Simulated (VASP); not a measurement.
Here is a VASP 6.6.1 calculation.

The input INCAR:

```
SYSTEM = Be
PREC     = Accurate       ! precision mode
ENCUT    = 520            ! plane-wave cutoff, eV
EDIFF    = 1E-6           ! SCF threshold, eV
ISMEAR   = -1             ! smearing method
SIGMA    = 0.08           ! smearing width, eV
LREAL    = .FALSE.        ! projectors in reciprocal space
LASPH    = .TRUE.         ! aspherical terms in the spheres
NELM     = 80             ! most SCF steps
ALGO     = Normal         ! electronic algorithm
ISIF     = 2              ! what is computed and relaxed
LWAVE    = .FALSE.        ! write WAVECAR
LCHARG   = .TRUE.         ! write CHGCAR
GGA      = PE             ! functional
LELF     = .TRUE.         ! ELF
LVHAR    = .TRUE.       
NBANDS   = 9              ! bands
```

Contents of KPOINTS:

```
Automatic mesh
0
G
  21 21 21
  0 0 0
```

File POSCAR:

```
Be
1.0
   -2.0219059354      2.0219059354      1.0290473541
    2.0219059354     -2.0219059354      1.0290473541
    2.0219059354      2.0219059354     -1.0290473541
Be
2
Direct
   -0.3750000000     -0.1250000000     -0.2500000000
    0.3750000000      0.1250000000      0.2500000000
```

Potentials or basis: VASP PAW PBE potentials, release 64 (Be).

The run is started by

```console
$ cat potpaw_PBE.64/Be/POTCAR > POTCAR
$ mpirun -np 1 vasp_std > vasp.out
```

Q: Predict the pressure.

A: 11.1 GPa.

Q: Predict the band gap on the k mesh.

A: Zero (bands 2 and 3 overlap by 5.44 eV).

Stress tensor (GPa, compression positive):
```
11.09  0.00  0.00
 0.00 11.09  0.00
 0.00  0.00 11.20
```

Caveat: the cell stands under pressure.

The PBE single point behind this (2 atoms in its input) took 86 s on one MPI rank of virtual AMD Turin. The host was shared, so the time is rough.
